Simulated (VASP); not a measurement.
ZrF6:

```
Zr F
1.0
     0.00000    3.98802    3.98802
     3.98802    0.00000    3.98802
     3.98802    3.98802    0.00000
Zr F
1 6
Cartesian
  0.0000 0.0000 0.0000
  2.0130 3.9880 3.9880
  5.9631 3.9880 3.9880
  3.9880 2.0130 3.9880
  3.9880 5.9631 3.9880
  3.9880 3.9880 2.0130
  3.9880 3.9880 5.9631
```

| Quantity | Value |
| --- | --- |
| Program | VASP 6.6.1 |
| Task | relaxation of volume and atoms at fixed shape |
| Functional | LDA |
| Potentials or basis | VASP PAW LDA potentials, release 64 (Zr_sv, F) |
| Cutoff | 600 eV |
| k mesh | 5 × 5 × 5 |
| Occupations | fermi-dirac, width 0.05 eV |
| Spin | no spin polarisation |

At the start: pressure -3.4 GPa; volume 18.12 Å³/atom.

Q: How do energy, volume and symmetry change on relaxing?

A: Over 12 steps the energy falls by 37.5 meV/atom and the volume is 14.95 Å³/atom (-17.5 %); space group Fm-3m (No. 225, to 0.1 Å) before and after.

Step by step:
```
step  energy change (eV)  largest force (eV/Å)  pressure (GPa)  volume (Å³)
   1              0.0000                0.1795           -3.40       126.85
   2             -0.0310                0.7872            1.53       119.92
   3             -0.0508                0.4001           -0.49       122.50
   4             -0.0955                0.3914           -0.46       119.70
   5             -0.2104                0.3467            0.09       111.55
   6             -0.1419                0.0586            4.76        96.38
   7             -0.2442                0.3545            1.19       106.84
   8             -0.2496                0.2757            2.00       103.43
   9             -0.1727                0.8035           -3.51       104.98
  10             -0.2605                0.0217            0.47       103.83
  11             -0.2605                0.0160            0.49       103.82
  12             -0.2625                0.0116            0.18       104.63
```

Final structure:
```yaml
crystal:
  lattice:
    - [0.00000, 3.74009, 3.74009]
    - [3.74009, 0.00000, 3.74009]
    - [3.74009, 3.74009, 0.00000]
  atoms:
    - { symbol: Zr, position: [0.00000, 0.00000, 0.00000] }
    - { symbol: F, position: [0.73370, 0.26630, 0.26630] }
    - { symbol: F, position: [0.26630, 0.73370, 0.73370] }
    - { symbol: F, position: [0.26630, 0.73370, 0.26630] }
    - { symbol: F, position: [0.73370, 0.26630, 0.73370] }
    - { symbol: F, position: [0.26630, 0.26630, 0.73370] }
    - { symbol: F, position: [0.73370, 0.73370, 0.26630] }
```

Caveat: the volume moved by over 15 % at a fixed basis, so the end points are rough.

Cost: the LDA cell relaxation behind this (7 atoms in its input) took 13 min on one MPI rank of Intel Xeon (Emerald Rapids). The command was `mpirun -np 1 vasp_std > vasp.out`. The host was shared, so the time is rough.
